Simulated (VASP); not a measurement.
Input of a VASP 6.6.1 run:

The input POSCAR:

```
WS2
1.0
    3.1803123180      0.0000000000      0.0000000000
   -1.5901561590      2.7542312593      0.0000000000
    0.0000000000      0.0000000000     30.8325707176
W S
1 2
Direct
    0.3333333333      0.6666666667      0.2918991116
    0.6666666667      0.3333333333      0.3424814092
    0.6666666667      0.3333333333      0.2413168140
```

INCAR.step1

```
PREC     = Accurate       # precision mode
ENCUT    = 520            # plane-wave cutoff, eV
ISMEAR   = 0              # smearing method
SIGMA    = 0.01           # smearing width, eV
LREAL    = False          # projectors in reciprocal space
LASPH    = True           # aspherical terms in the spheres
NELM     = 80             # most SCF steps
LDIPOL   = True         
IDIPOL   = 3            
DIPOL    = 0.5 0.5 0.292
NBANDS   = 20             # bands
GGA      = PE             # functional
ALGO     = Normal         # electronic algorithm
EDIFF    = 1E-4           # SCF threshold, eV
LWAVE    = True           # write WAVECAR
LCHARG   = False          # write CHGCAR
```

INCAR.step2

```
PREC     = Accurate       # precision mode
ENCUT    = 520            # plane-wave cutoff, eV
EDIFF    = 1E-7           # SCF threshold, eV
ISMEAR   = 0              # smearing method
SIGMA    = 0.01           # smearing width, eV
LREAL    = False          # projectors in reciprocal space
LASPH    = True           # aspherical terms in the spheres
NELM     = 80             # most SCF steps
ALGO     = Normal         # electronic algorithm
ISIF     = 2              # what is computed and relaxed
LWAVE    = False          # write WAVECAR
LCHARG   = False          # write CHGCAR
LDIPOL   = True         
IDIPOL   = 3            
DIPOL    = 0.5 0.5 0.292
METAGGA  = R2SCAN         # meta-GGA
LMIXTAU  = True         
NBANDS   = 20             # bands
ISTART   = 1
```

File KPOINTS:

```
Automatic mesh
0
Gamma
  9 9 1
```

Potentials or basis: VASP PAW PBE potentials, release 64 (W_sv, S).

The run is started by

```bash
$ cat potpaw_PBE.64/W_sv/POTCAR potpaw_PBE.64/S/POTCAR > POTCAR
$ cp INCAR.step1 INCAR
$ mpirun -np 1 vasp_std > vasp.out
$ cp INCAR.step2 INCAR
$ mpirun -np 1 vasp_std > vasp.out
```

Question: What does it give for the band gap on the k mesh?

Answer: 1.92 eV (least direct gap 1.93 eV).

Question: Predict the largest force.

Answer: 0.017 eV/Å.

Forces in eV/Å, atoms in the order of the input:
```
W    0.000  0.000  0.000
S    0.000  0.000  0.017
S    0.000  0.000 -0.017
```

Caveat: the PAW data sets were made with another functional, which shifts forces and pressure a little; spin-orbit coupling is left out, which moves the levels of the heavy elements.

Cost: the r2SCAN single point behind this (3 atoms in its input) took 5.8 min (wall time) on one MPI rank of Intel Xeon Platinum 8488C (Sapphire Rapids). The host was shared with other jobs.
